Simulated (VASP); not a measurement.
Set up this calculation in VASP 6.6.1, as the native input.

```yaml
Task: single point
Functional: LDA
Potentials_or_basis: VASP PAW LDA potentials, release 64 (Si, Ge_d)
Cutoff: 410 eV
k_mesh: 12 × 12 × 1
Occupations: gaussian, width 0.1 eV
Spin: no spin polarisation
Dipole_correction: yes
Further_INCAR_settings: ALGO = Normal; EDIFF = 1e-06; NBANDS = 16; NELMDL = -8
```

The structure of SiGe lies in POSCAR:

```
SiGe
1.0
    3.8310000000      0.0000000000      0.0000000000
   -1.9155000000      3.3177433219      0.0000000000
    0.0000000000      0.0000000000     28.0000000000
Si Ge
1 1
Direct
    0.3333333333      0.6666666667      0.5051071429
    0.6666666667      0.3333333333      0.4948928571
```

The input as run:

INCAR

```
SYSTEM = SiGe
ALGO     = Normal         ! electronic algorithm
DIPOL    = 0.5 0.5 0.500
EDIFF    = 1E-6           ! SCF threshold, eV
ENCUT    = 410            ! plane-wave cutoff, eV
GGA_COMPAT= .FALSE.      
IDIPOL   = 3            
ISIF     = 2              ! what is computed and relaxed
ISMEAR   = 0              ! smearing method
LASPH    = .TRUE.         ! aspherical terms in the spheres
LCHARG   = .FALSE.        ! write CHGCAR
LDIPOL   = .TRUE.       
LREAL    = .FALSE.        ! projectors in reciprocal space
LWAVE    = .FALSE.        ! write WAVECAR
NBANDS   = 16             ! bands
NELM     = 120            ! most SCF steps
NELMDL   = -8           
PREC     = Accurate       ! precision mode
SIGMA    = 0.1            ! smearing width, eV
```

KPOINTS

```
k-points
0
G
  12 12 1
  0 0 0
```

Potentials or basis: VASP PAW LDA potentials, release 64 (Si, Ge_d).

Command:

```sh
$ cat potpaw_LDA.64/Si/POTCAR potpaw_LDA.64/Ge_d/POTCAR > POTCAR
$ mpirun -np 1 vasp_std > vasp.out
```

It gave:

The largest force is 0.350 eV/Å and the band gap on the k mesh is 0.06 eV.

Caveat: semilocal functionals underestimate gaps, and a narrow one can read as zero.

Run time: 3.5 min on 1 thread of Intel Xeon 8481C (shared host), peak memory 0.33 GiB.
